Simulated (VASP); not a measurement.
Crystal: B2Te.

```xyz
3
Lattice="3.0767 0.0000 0.0000 -1.5383 2.6645 0.0000 0.0000 0.0000 4.8500" Properties=species:S:1:pos:R:3 pbc="T T T"
B     1.5383    0.8882    3.5161
B     1.5383    0.8882    1.3339
Te    0.0000    0.0000    0.0000
```

The cell was generated, and may not be a known phase.

| Quantity | Value |
| --- | --- |
| Program | VASP 6.6.1 |
| Task | relaxation of cell and atoms |
| Functional | PBE |
| Potentials or basis | VASP PAW PBE potentials, release 64 (B, Te) |
| Cutoff | 500 eV |
| k mesh | 6 × 6 × 4 |
| Occupations | gaussian, width 0.1 eV |
| Spin | no spin polarisation |

At the start: pressure 28.7 GPa; volume 13.25 Å³/atom.

How do energy, volume and symmetry change on relaxing?

Over 11 steps the energy falls by 816.2 meV/atom and the volume is 15.34 Å³/atom (+15.7 %); space group P-6m2 (No. 187, to 0.1 Å) before and after.

The path:
| step | energy change (eV) | largest force (eV/Å) | pressure (GPa) | volume (Å³) |
| --- | --- | --- | --- | --- |
| 1 | 0.0000 | 4.4659 | 28.71 | 39.76 |
| 2 | -2.1475 | 0.2605 | -10.00 | 54.29 |
| 3 | -2.1947 | 1.4411 | -9.32 | 51.25 |
| 4 | -2.1579 | 3.8848 | 5.41 | 45.97 |
| 5 | -2.4138 | 0.3051 | -3.43 | 48.43 |
| 6 | -2.4140 | 0.3615 | -3.28 | 48.37 |
| 7 | -2.4457 | 0.1740 | -0.52 | 46.36 |
| 8 | -2.4458 | 0.2038 | -0.35 | 46.26 |
| 9 | -2.4477 | 0.0776 | 0.47 | 45.90 |
| 10 | -2.4478 | 0.0299 | 0.33 | 45.96 |
| 11 | -2.4486 | 0.0016 | 0.03 | 46.01 |

Final structure:
```cif
data_structure
_symmetry_space_group_name_H-M 'P 1'
_symmetry_Int_Tables_number 1
_cell_length_a 3.4381
_cell_length_b 3.4381
_cell_length_c 4.4947
_cell_angle_alpha 90.000
_cell_angle_beta 90.000
_cell_angle_gamma 120.000
_cell_volume 46.01
loop_
_atom_site_label
_atom_site_type_symbol
_atom_site_fract_x
_atom_site_fract_y
_atom_site_fract_z
_atom_site_occupancy
B1 B 0.66667 0.33333 0.68223 1
B2 B 0.66667 0.33333 0.31777 1
Te1 Te 0.00000 0.00000 0.00000 1
```

Caveat: the k points lie up to 0.35 Å⁻¹ apart in the final cell, too coarse for converged energies and pressures of a metal; the volume moved by over 15 % at a fixed basis, so the end points are rough.

The PBE cell relaxation behind this (3 atoms in its input) took 55 s of wall time on one MPI rank of Intel Xeon (Emerald Rapids). The command was `mpirun -np 1 vasp_std > vasp.out`. The host was shared with other jobs.
